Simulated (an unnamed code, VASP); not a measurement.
# Te2Mo in VASP and in the unnamed code

```
CELL_PARAMETERS angstrom
3.66820 0.00000 0.00000
-1.83410 3.17676 0.00000
0.00000 0.00000 31.53418
ATOMIC_POSITIONS crystal
Mo 0.33333 0.66667 0.28540
Te 0.66667 0.33333 0.34100
Te 0.66667 0.33333 0.22981
```

Change from the starting cell: hydrostatic strain +3.0%.

Alike in both runs: task single point; functional PBE; k mesh 12 × 12 × 1; occupations fermi-dirac, width 0.02 eV; no spin polarisation.

|  | VASP | unnamed code |
| --- | --- | --- |
| version | VASP 6.6.1 | unnamed code |
| potentials or method | VASP PAW PBE potentials, release 64 (Mo_sv, Te) | plane waves, PAW |
| plane-wave cutoff (eV) | 520 | 420 |
| valence electrons in the cell | 26 | 46 |

The unnamed code gave:

| Property | Result |
| --- | --- |
| gap on the k mesh at the Fermi level (eV) | 0.84 |
| rms of the force components (eV/Å) | 0.095 |

Question: Which values does VASP return?

Answer: gap on the k mesh at the Fermi level (eV): 0.84; rms of the force components (eV/Å): 0.103.

Atom by atom the forces differ by 0.007 eV/Å (rms over components). VASP's potentials hold 26 valence electrons a cell and the unnamed code's 46, so a difference there can come from the potentials and not from the codes.

Neither program's run includes spin-orbit coupling.

How long it took:

|  | VASP | unnamed code |
| --- | --- | --- |
| wall time | not given | 7.3 s |
| run on | 1 core | 2 threads |
| processor | Intel Xeon 6975P-C (Granite Rapids) | AMD EPYC 7R13 (Zen 3) |
| launch command | `mpirun -np 1 vasp_std > vasp.out` | `dft run input.yaml --threads 2 --pin off --max-ram 29491MiB --backend cpu --events-out ev --progress --plain --runs-dir out` |

Each time is that of a single run on a host shared with other jobs, which can slow it. A time includes anything else that the run computed. The unnamed code was a development build.
